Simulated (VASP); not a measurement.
# Si5C (P-62m) in VASP: further runs

Runs on Si5C. Level: PBE. Tasks: single point, relaxation of cell and atoms.

Program: VASP 6.6.1. These are calculated values, not measurements. Logs are shortened: lines on timing, memory, paths and dates and some standing lists are left out, and cuts for length are marked.

**1. The cell of the first run**

It takes space group P-62m (No. 189, hexagonal). The conventional cell has a = 4.528 Å, b = 4.528 Å, c = 4.334 Å, α = 90.00°, β = 90.00°, γ = 120.00°. Within 3.3 Å of Si (site symmetry m2m) lie 10 Si at 2.53 to 2.65 Å and 2 C at 2.61 Å. Si (site symmetry -6) has 9 Si at 2.61 to 2.65 Å and 3 C at 2.61 Å within 3.4 Å. C (site symmetry -62m) has 12 Si at 2.61 Å within 3.4 Å.

**2. Single point, PBE**

INCAR

```
SYSTEM = Si5C
PREC = Accurate ; ENCUT = 520
EDIFF = 1E-6 ; ISMEAR = 0
SIGMA = 0.1 ; LREAL = .False.
LASPH = .True. ; NELM = 80
ALGO = Normal ; ISIF = 2
LWAVE = .False. ; LCHARG = .False.
GGA = PE ; NBANDS = 21
```

KPOINTS

```
regular mesh
0
Gamma
  6 6 4
  0 0 0
```

POSCAR

```
Si5C
1.0
    4.5279140894      0.0000000000      0.0000000000
   -2.2639570447      3.9212886276      0.0000000000
    0.0000000000      0.0000000000      4.3342855996
Si C
5 1
Direct
    0.6768437647      0.0000000000      0.0000000000
    0.3231562353      0.3231562353      0.0000000000
    0.0000000000      0.6768437647      0.0000000000
    0.6666666667      0.3333333333      0.5000000000
    0.3333333333      0.6666666667      0.5000000000
    0.0000000000      0.0000000000      0.5000000000
```

Potentials or basis: VASP PAW PBE potentials, release 64 (Si, C).

On the command line:

```sh
> cat potpaw_PBE.64/Si/POTCAR potpaw_PBE.64/C/POTCAR > POTCAR
> mpirun -np 1 vasp_std > vasp.out
```

OUTCAR:

```text
SYSTEM = Si5C
   PREC = Accurate
   ENCUT = 520
   EDIFF = 1E-6
   ISMEAR = 0
   LREAL = .False.
   LASPH = .True.
   NELM = 80
   ISIF = 2
   GGA = PE

 ion  position               nearest neighbor table
   1  0.677  0.000  0.000-   2 2.53   3 2.53   4 2.65   4 2.65   5 2.65   5 2.65   2 2.65   3 2.65
                             2 2.65   3 2.65
   2  0.323  0.323  0.000-   1 2.53   3 2.53   4 2.65   4 2.65   5 2.65   5 2.65   1 2.65   3 2.65
                             3 2.65   1 2.65
   3  0.000  0.677  0.000-   1 2.53   2 2.53   5 2.65   5 2.65   4 2.65   4 2.65   1 2.65   2 2.65
                             2 2.65   1 2.65
   4  0.667  0.333  0.500-   5 2.61   5 2.61   5 2.61   1 2.65   1 2.65   3 2.65   3 2.65   2 2.65
                             2 2.65
   5  0.333  0.667  0.500-   4 2.61   4 2.61   4 2.61   3 2.65   3 2.65   1 2.65   1 2.65   2 2.65
                             2 2.65
   6  0.000  0.000  0.500-

  LATTYP: Found a hexagonal cell.
 ALAT       =     4.5279140894
 C/A-ratio  =     0.9572367130

  Lattice vectors:

 A1 = (   4.5279140894,   0.0000000000,   0.0000000000)
 A2 = (  -2.2639570447,   3.9212886276,   0.0000000000)
 A3 = (   0.0000000000,   0.0000000000,   4.3342855996)

Analysis of symmetry for initial positions (statically):
=====================================================================
 Subroutine PRICEL returns:
 Original cell was already a primitive cell.

 Routine SETGRP: Setting up the symmetry group for a
 hexagonal supercell.

 Subroutine GETGRP returns: Found 12 space group operations
 (whereof 12 operations were pure point group operations)
 out of a pool of 24 trial point group operations.

The static configuration has the point symmetry D_3h.

Analysis of symmetry for dynamics (positions and initial velocities):
=====================================================================
 Subroutine PRICEL returns:
 Original cell was already a primitive cell.

 Routine SETGRP: Setting up the symmetry group for a
 hexagonal supercell.

 Subroutine GETGRP returns: Found 12 space group operations
 (whereof 12 operations were pure point group operations)
 out of a pool of 24 trial point group operations.

The dynamic configuration has the point symmetry D_3h.

 Subroutine INISYM returns: Found 12 space group operations
 (whereof 12 operations are pure point group operations),
 and found     1 'primitive' translations

----------------------------------------------------------------------------------------

                                     Primitive cell

  volume of cell :      76.9564

  direct lattice vectors                    reciprocal lattice vectors
     4.527914089  0.000000000  0.000000000     0.220852247  0.127509104  0.000000000
    -2.263957045  3.921288628  0.000000000     0.000000000  0.255018208  0.000000000
     0.000000000  0.000000000  4.334285600     0.000000000  0.000000000  0.230718530

  length of vectors
     4.527914089  4.527914089  4.334285600     0.255018208  0.255018208  0.230718530

  position of ions in fractional coordinates (direct lattice)
     0.676843765  0.000000000  0.000000000
     0.323156235  0.323156235  0.000000000
     0.000000000  0.676843765  0.000000000
     0.666666667  0.333333333  0.500000000
     0.333333333  0.666666667  0.500000000
     0.000000000  0.000000000  0.500000000

  ion indices of the primitive-cell ions
   primitive index   ion index
                 1           1
                 2           2
                 3           3
                 4           4
                 5           5
                 6           6

----------------------------------------------------------------------------------------

 KPOINTS: regular mesh

Automatic generation of k-mesh.
 Grid dimensions read from file:
 generate k-points for:    6    6    4

 Generating k-lattice:

  Cartesian coordinates                     Fractional coordinates (reciprocal lattice)
     0.036808708  0.021251517  0.000000000     0.166666667  0.000000000  0.000000000
     0.000000000  0.042503035  0.000000000     0.000000000  0.166666667  0.000000000
     0.000000000  0.000000000  0.057679632     0.000000000  0.000000000  0.250000000

  Length of vectors
     0.042503035  0.042503035  0.057679632

  Shift w.r.t. Gamma in fractional coordinates (k-lattice)
     0.000000000  0.000000000  0.000000000

 Subroutine IBZKPT returns following result:
 ===========================================

 Found     21 irreducible k-points:

 Following reciprocal coordinates:
            Coordinates               Weight
  0.000000  0.000000  0.000000      1.000000
  0.166667  0.000000  0.000000      6.000000
  0.333333  0.000000  0.000000      6.000000
  0.500000 -0.000000  0.000000      3.000000
  0.166667  0.166667  0.000000      6.000000
  0.333333  0.166667  0.000000     12.000000
[... 13 lines left out ...]
  0.333333  0.166667  0.500000     12.000000
  0.333333  0.333333  0.500000      2.000000
[... 94 lines left out ...]
      1      -3.8995      2.00000
      2      -0.9101      2.00000
      3       1.4999      2.00000
      4       2.6273      2.00000
      5       3.1342      2.00000
      6       3.9852      2.00000
[... 13 lines left out ...]
     20      15.2474      0.00000
     21      16.9860      0.00000

 k-point     4 :       0.5000   -0.0000    0.0000
  band No.  band energies     occupation
      1      -2.8011      2.00000
      2      -2.4627      2.00000
      3       1.3017      2.00000
      4       2.3924      2.00000
      5       3.7979      2.00000
      6       4.7958      2.00000
[... 13 lines left out ...]
     20      16.1361      0.00000
     21      16.3907      0.00000

 k-point     5 :       0.1667    0.1667    0.0000
  band No.  band energies     occupation
      1      -4.1513      2.00000
      2       0.0168      2.00000
      3       0.6145      2.00000
      4       2.6693      2.00000
      5       3.7436      2.00000
      6       4.7350      2.00000
[... 13 lines left out ...]
     20      15.6348      0.00000
     21      17.0300      0.00000

 k-point     6 :       0.3333    0.1667    0.0000
  band No.  band energies     occupation
      1      -3.1551      2.00000
      2      -1.6311      2.00000
      3      -0.1216      2.00000
      4       3.3011      2.00000
      5       4.5727      2.00000
      6       4.7054      2.00000
[... 13 lines left out ...]
     20      15.6190      0.00000
     21      17.2817      0.00000

 k-point     7 :       0.3333    0.3333    0.0000
  band No.  band energies     occupation
      1      -2.2343      2.00000
      2      -1.6874      2.00000
      3      -1.6874      2.00000
      4       3.7604      2.00000
      5       5.4931      2.00000
      6       5.4931      2.00000
[... 13 lines left out ...]
     20      15.3559      0.00000
     21      15.3559      0.00000
[... 219 lines left out ...]
      1      -2.1109      2.00000
      2      -2.0096      2.00000
      3       0.8334      2.00000
      4       1.0604      2.00000
      5       3.4178      2.00000
      6       3.7046      2.00000
[... 13 lines left out ...]
     20      15.5494      0.00000
     21      16.3423      0.00000

 k-point    18 :       0.5000   -0.0000    0.5000
  band No.  band energies     occupation
      1      -1.2985      2.00000
      2      -0.7282      2.00000
      3      -0.7160      2.00000
      4      -0.3819      2.00000
      5       3.1467      2.00000
      6       3.4618      2.00000
[... 13 lines left out ...]
     20      14.7778      0.00000
     21      15.2882      0.00000

 k-point    19 :       0.1667    0.1667    0.5000
  band No.  band energies     occupation
      1      -2.3393      2.00000
      2      -2.2684      2.00000
      3       1.5562      2.00000
      4       2.3090      2.00000
      5       2.3156      2.00000
      6       2.6557      2.00000
[... 13 lines left out ...]
     20      15.7462      0.00000
     21      16.9076      0.00000

 k-point    20 :       0.3333    0.1667    0.5000
  band No.  band energies     occupation
      1      -1.4737      2.00000
      2      -1.2359      2.00000
      3       0.2081      2.00000
      4       0.2994      2.00000
      5       1.7911      2.00000
      6       1.8108      2.00000
[... 13 lines left out ...]
     20      15.1369      0.00000
     21      15.7957      0.00000

 k-point    21 :       0.3333    0.3333    0.5000
  band No.  band energies     occupation
      1      -0.9227      2.00000
      2       0.0394      2.00000
      3       0.0394      2.00000
      4       0.0546      2.00000
      5       0.3848      2.00000
      6       0.3848      2.00000
[... 13 lines left out ...]
     20      15.0269      0.00000
     21      16.6725      0.00000

------------------------ aborting loop because EDIFF is reached ----------------------------------------

  FORCE on cell =-STRESS in cart. coord.  units (eV):
  Direction    XX          YY          ZZ          XY          YZ          ZX
  --------------------------------------------------------------------------------------
  -------------------------------------------------------------------------------------
  Total       -0.0528351     -0.0528351     -0.0245845     -0.0000000     -0.0000000      0.0000000
  in kB       -1.0999895     -1.0999895     -0.5118326     -0.0000000     -0.0000000      0.0000000
  external PRESSURE =      -0.9039372 kB  Pullay stress =       0.0000000 kB

 VOLUME and BASIS-vectors are now :
 -----------------------------------------------------------------------------
  energy-cutoff  :      520.00
  volume of cell :       76.96
      direct lattice vectors                 reciprocal lattice vectors
     4.527914089  0.000000000  0.000000000     0.220852247  0.127509104  0.000000000
    -2.263957045  3.921288628  0.000000000     0.000000000  0.255018208  0.000000000
     0.000000000  0.000000000  4.334285600     0.000000000  0.000000000  0.230718530

 POSITION                                       TOTAL-FORCE (eV/Angst)
 -----------------------------------------------------------------------------------
      3.06469      0.00000      0.00000        -0.002066     -0.000000     -0.000000
      0.73161      1.26719      0.00000         0.001033      0.001789      0.000000
     -1.53235      2.65410      0.00000         0.001033     -0.001789     -0.000000
      2.26396      1.30710      2.16714         0.000000     -0.000000     -0.000000
     -0.00000      2.61419      2.16714         0.000000      0.000000     -0.000000
      0.00000      0.00000      2.16714         0.000000     -0.000000     -0.000000
 -----------------------------------------------------------------------------------
    total drift:                                0.000000      0.000000      0.000000

  FREE ENERGIE OF THE ION-ELECTRON SYSTEM (eV)
  ---------------------------------------------------
  free  energy   TOTEN  =       -29.8369834699 eV

  energy  without entropy=      -29.8292523792  energy(sigma->0) =      -29.83311792
```

Run time: 12 s. Hardware: 1 thread of Intel Xeon 6975P-C (Granite Rapids), shared host; peak memory 0.19 GiB.

Results:

- Free energy: -29.8370 eV
- Pressure: -0.1 GPa
- Band gap on the k mesh: zero (bands 12 and 13 overlap by 4.83 eV)

Forces in eV/Å, atoms in the order of the input:
```
Si  -0.002  0.000  0.000
Si   0.001  0.002  0.000
Si   0.001 -0.002  0.000
Si   0.000  0.000  0.000
Si   0.000  0.000  0.000
C    0.000  0.000  0.000
```

Caveat: the k points lie up to 0.36 Å⁻¹ apart, too coarse for converged energies and pressures of a metal.

**3. Single point, PBE**

This run uses another cell than the first one, of 14.80 Å³/atom.

INCAR

```
SYSTEM = Si5C
PREC     = Accurate       ! precision mode
ENCUT    = 520            ! plane-wave cutoff, eV
EDIFF    = 1E-6           ! SCF threshold, eV
ISMEAR   = 0              ! smearing method
SIGMA    = 0.1            ! smearing width, eV
LREAL    = .FALSE.        ! projectors in reciprocal space
LASPH    = .TRUE.         ! aspherical terms in the spheres
NELM     = 60             ! most SCF steps
ALGO     = Normal         ! electronic algorithm
ISIF     = 2              ! what is computed and relaxed
LWAVE    = .FALSE.        ! write WAVECAR
LCHARG   = .TRUE.         ! write CHGCAR
GGA      = PE             ! functional
LELF     = .TRUE.         ! ELF
LVHAR    = .TRUE.       
NBANDS   = 21             ! bands
```

KPOINTS

```
regular mesh
0
G
  6 6 4
  0 0 0
```

POSCAR

```
Si5C
1.0
    4.5735619000      0.0000000000      0.0000000000
   -2.2867809500      3.9608207900      0.0000000000
    0.0000000000      0.0000000000      4.9016828800
Si C
5 1
Direct
    0.6666666700      0.0000000000      0.0000000000
    0.3333333300      0.3333333300      0.0000000000
    0.0000000000      0.6666666700      0.0000000000
    0.6666666700      0.3333333300      0.5000000000
    0.3333333300      0.6666666700      0.5000000000
    0.0000000000      0.0000000000      0.5000000000
```

Potentials or basis: VASP PAW PBE potentials, release 64 (Si, C).

On the command line:

```sh
> cat potpaw_PBE.64/Si/POTCAR potpaw_PBE.64/C/POTCAR > POTCAR
> mpirun -np 1 vasp_std > vasp.out
```

It took 15 s on 1 thread of Intel Xeon 6975P-C (Granite Rapids), shared host; peak memory 0.2 GiB.

Results (log left out):

| Quantity | Value |
| --- | --- |
| Free energy | -29.3147 eV |
| Pressure | -9.8 GPa |
| Largest force | 0.100 eV/Å |
| Band gap on the k mesh | zero (bands 12 and 13 overlap by 4.14 eV) |

Forces on the atoms (eV/Å):
```
Si   0.100  0.000  0.000
Si  -0.050 -0.087  0.000
Si  -0.050  0.087  0.000
Si   0.000  0.000  0.000
Si   0.000  0.000  0.000
C    0.000  0.000  0.000
```

Stress tensor (GPa, compression positive):
```
 -9.62   0.00   0.00
  0.00  -9.62   0.00
  0.00   0.00 -10.07
```

Levels at points of the mesh, in eV from the Fermi level:
```tsv
k point	band 9	band 10	band 11	band 12	band 13	band 14	band 15	band 16
(0.00, 0.00, 0.00)	-4.25	-1.80	-0.80	-0.80	0.11	0.11	0.17	0.17
(0.50, 0.00, 0.00)	-3.03	-2.38	-1.03	0.69	0.82	1.01	1.34	2.30
(0.00, 0.00, 0.50)	-3.43	-3.34	-3.08	-3.08	-2.74	-2.74	-0.91	-0.31
(0.50, 0.00, 0.50)	0.23	0.53	0.73	1.40	1.77	2.13	2.35	2.63
```

Caveat: the cell stands under tension.

**4. Relaxation of cell and atoms, PBE**

This run uses another cell than the first one, of 14.80 Å³/atom.

INCAR

```
PREC = Accurate ; ENCUT = 600
EDIFF = 1E-7 ; ISMEAR = 0
SIGMA = 0.1 ; LREAL = F
LASPH = T ; NELM = 80
ALGO = Normal ; ISIF = 3
LWAVE = F ; LCHARG = F
GGA = PE ; IBRION = 2
NSW = 90 ; EDIFFG = -0.04
```

KPOINTS

```
Automatic mesh
0
Gamma
  6 6 4
```

POSCAR is that of step 3.

On the command line:

```sh
> cat potpaw_PBE.64/Si/POTCAR potpaw_PBE.64/C/POTCAR > POTCAR
> mpirun -np 1 vasp_std > vasp.out
```

Wall time 2.8 min (1 thread of Intel Xeon 6975P-C (Granite Rapids), shared host); peak memory 0.25 GiB.

It converged, with:

```
Free energy                           : -29.8392 eV
Relaxed volume                        : 12.83 Å³/atom
Relaxed cell                          : a = 4.527 Å, b = 4.527 Å, c = 4.339 Å, α = 90.00°, β = 90.00°, γ = 120.00°
Space group after relaxing (to 0.1 Å) : P-62m (No. 189)
Energy gained by relaxing             : 87.4 meV/atom
Ionic steps                           : 14
Pressure after relaxing               : -0.2 GPa
Largest force after relaxing          : 0.020 eV/Å
Band gap on the k mesh                : zero (bands 12 and 13 overlap by 4.83 eV)
```

Forces in eV/Å, atoms in the order of the input:
```
Si   0.020  0.000  0.000
Si  -0.010 -0.017  0.000
Si  -0.010  0.017  0.000
Si   0.000  0.000  0.000
Si   0.000  0.000  0.000
C    0.000  0.000  0.000
```

Stress tensor (GPa, compression positive):
```
-0.12  0.00  0.00
 0.00 -0.12  0.00
 0.00  0.00 -0.28
```

Step by step:
```csv
step,energy change (eV),largest force (eV/Å),pressure (GPa),volume (Å³)
1,0.0000,0.1003,-9.77,88.79
2,-0.3576,0.0729,0.74,77.69
3,-0.3587,0.0721,0.10,78.20
4,-0.3974,0.0993,0.16,77.75
5,-0.4893,0.1043,0.95,76.27
6,-0.2590,0.8453,7.59,72.76
7,-0.4779,0.3511,2.45,74.96
8,-0.5099,0.2403,1.84,75.61
9,-0.5109,0.2058,1.57,75.79
10,-0.5111,0.2201,1.67,75.72
11,-0.5116,0.0889,-1.41,77.94
12,-0.5208,0.1500,0.07,76.82
13,-0.5226,0.0718,-0.32,77.13
14,-0.5243,0.0200,-0.18,77.01
```

Final structure:
```
Si C
1.0
     4.52690    0.00000    0.00000
    -2.26345    3.92041    0.00000
     0.00000    0.00000    4.33898
Si C
5 1
Direct
  0.67630 0.00000 0.00000
  0.32370 0.32370 0.00000
  0.00000 0.67630 0.00000
  0.66667 0.33333 0.50000
  0.33333 0.66667 0.50000
  0.00000 0.00000 0.50000
```

Levels at points of the mesh, in eV from the Fermi level:
```csv
k point,band 8,band 9,band 10,band 11,band 12,band 13,band 14,band 15,band 16
"(0.00, 0.00, 0.00)",-5.35,-5.35,-1.21,-0.69,-0.07,-0.07,0.64,1.16,1.43
"(0.50, 0.00, 0.00)",-5.04,-2.12,-1.68,-1.49,-0.11,0.17,0.38,0.54,1.43
"(0.00, 0.00, 0.50)",-3.90,-3.90,-3.82,-3.60,-3.60,-3.44,-3.44,0.48,1.70
"(0.50, 0.00, 0.50)",-6.01,0.42,0.60,0.86,1.40,2.02,2.04,2.65,3.18
```

**5. Summary**

```tsv
task	cell	cutoff (eV)	gap on the mesh (eV)	pressure (GPa)	largest force (eV/Å)
single point	a = 4.528, b = 4.528, c = 4.334 Å, angles 90.0, 90.0, 120.0°, 6 atoms, atomic positions A	520	none	-0.1	-
single point	a = 4.574, b = 4.574, c = 4.902 Å, angles 90.0, 90.0, 120.0°, 6 atoms, atomic positions B	520	none	-9.8	0.10
relaxation of cell and atoms	relaxed from a = 4.574, b = 4.574, c = 4.902 Å, angles 90.0, 90.0, 120.0°, 6 atoms, atomic positions B	600	none	-0.2	0.02
```

Alike in all rows: level PBE; potentials or basis VASP PAW PBE potentials, release 64 (Si, C); no spin polarisation; k mesh 6 × 6 × 4; smearing gaussian 0.1 eV.

Caveats: some runs use coarse meshes; the cell stands under tension (at least some runs).

Total energies depend on the potentials used, so only differences within one code and one set of settings carry meaning.
